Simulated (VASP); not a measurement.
A run of VASP 6.6.1 is set up as follows.

Contents of INCAR:

```
PREC = Accurate ; ENCUT = 520
EDIFF = 1E-6 ; ISMEAR = 0
SIGMA = 0.1 ; LREAL = F
LASPH = T ; NELM = 80
ALGO = Normal ; ISIF = 2
LWAVE = F ; LCHARG = F
GGA = PE ; NBANDS = 26
```

The input KPOINTS:

```
Automatic mesh
0
Gamma
  4 4 4
```

The input POSCAR:

```
GeSbTe3
1.0
    4.8676460800      0.0000000000      0.0000000000
    0.0000000000      4.8676460800      0.0000000000
    0.0000000000      0.0000000000      6.8068023600
Ge Sb Te
1 1 3
Direct
    0.5000000000      0.5000000000      0.5000000000
    0.0000000000      0.0000000000      0.5000000000
    0.0000000000      0.5000000000      0.5000000000
    0.5000000000      0.0000000000      0.5000000000
    0.5000000000      0.5000000000      0.0000000000
```

Potentials or basis: VASP PAW PBE potentials, release 64 (Ge_d, Sb, Te).

Command:

```console
$ cat potpaw_PBE.64/Ge_d/POTCAR potpaw_PBE.64/Sb/POTCAR potpaw_PBE.64/Te/POTCAR > POTCAR
$ mpirun -np 1 vasp_std > vasp.out
```

Problem. What does it give for the band gap on the k mesh?

Solution. Zero (an odd number of electrons rules out a gap without spin polarisation).

Problem. Estimate the pressure.

Solution. 30.8 GPa.

Stress tensor (GPa, compression positive):
```
48.40  0.00  0.00
 0.00 48.40  0.00
 0.00  0.00 -4.34
```

Caveat: the stress differs along the axes, from -4 to 48 GPa; spin-orbit coupling is left out, which moves the levels of the heavy elements; an odd number of electrons without spin polarisation forces a metal; a magnetic or distorted state may lie lower.

Time and hardware: the PBE single point behind this (5 atoms in its input) took 53 s on one MPI rank of Intel Xeon Platinum 8488C (Sapphire Rapids). The host was shared with other jobs.
